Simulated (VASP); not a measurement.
A run of VASP 6.6.1 is set up as follows.

INCAR

```
SYSTEM = VN
PREC = Accurate ; ENCUT = 520
EDIFF = 1E-8 ; ISMEAR = -1
SIGMA = 0.08 ; LREAL = .FALSE.
LASPH = .TRUE. ; NELM = 200
ALGO = Normal ; ISIF = 2
LWAVE = .FALSE. ; LCHARG = .FALSE.
ISPIN = 2 ; MAGMOM = 1.5 0
LORBIT = 11 ; LMAXMIX = 4
GGA = PE ; LEFG = .TRUE.
NBANDS = 20 ; GGA_COMPAT = .FALSE.
```

The input KPOINTS:

```
regular mesh
0
G
  14 14 14
  0 0 0
```

File POSCAR:

```
VN
1.0
    0.0000000000      2.0640000000      2.1052800000
    2.0640000000      0.0000000000      2.1052800000
    2.0640000000      2.0640000000      0.0000000000
V N
1 1
Direct
    0.0000000000      0.0000000000      0.0000000000
    0.5000000000      0.5000000000      0.5000000000
```

Potentials or basis: VASP PAW PBE potentials, release 64 (V_sv, N).

Launch:

```sh
$ cat potpaw_PBE.64/V_sv/POTCAR potpaw_PBE.64/N/POTCAR > POTCAR
$ mpirun -np 1 vasp_std > vasp.out
```

**Question.** What does it give for the band gap on the k mesh?

**Answer.** Zero (filled and empty bands overlap).

**Question.** Predict the net moment.

**Answer.** 0.00 μB per cell.

**Question.** Estimate the pressure.

**Answer.** -7.1 GPa.

Stress tensor (GPa, compression positive):
```
 -4.73   0.00   0.00
  0.00  -4.73   0.00
  0.00   0.00 -11.91
```

Caveat: the cell differs from its parent crystal (zz strain of +2 %); the stress differs along the axes, from -12 to -5 GPa; the moments typed at the start vanished in this run; without QUAD_EFG the Cq values of the log hold for a quadrupole moment of 1 mb, not for the nuclei.

The VASP run behind this (2 atoms in its input) took 4.1 min (wall time) on one MPI rank of virtual AMD Turin. The host was shared with other jobs.
